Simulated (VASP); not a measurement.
A run of VASP 6.6.1:

Contents of INCAR:

```
PREC = Accurate ; ENCUT = 520
EDIFF = 1E-6 ; ISMEAR = 0
SIGMA = 0.15 ; LREAL = False
LASPH = True ; NELM = 100
ALGO = Fast ; ISIF = 2
LWAVE = False ; LCHARG = False
GGA = PS ; NBANDS = 10
```

Contents of KPOINTS:

```
regular mesh
0
Gamma
  20 20 20
```

The input POSCAR:

```
Re
1.0
    0.0148125000      1.9750000000      1.9750000000
    1.9750000000      0.0148125000      1.9750000000
    1.9898125000      1.9898125000      0.0000000000
Re
1
Direct
    0.0000000000      0.0000000000      0.0000000000
```

Potentials or basis: VASP PAW PBE potentials, release 64 (Re).

Run with:

```bash
$ cat potpaw_PBE.64/Re/POTCAR > POTCAR
$ mpirun -np 1 vasp_std > vasp.out
```

Hardware: 1 thread of Intel(R) Xeon(R) 6975P-C (Granite Rapids) (shared host).

**Question.** Estimate the wall time of this run.

**Answer.** It took 72 s on 1 thread of Intel(R) Xeon(R) 6975P-C (Granite Rapids), on a shared host, peak memory 0.3 GiB. Counts: scf iterations 13, k points 1166.
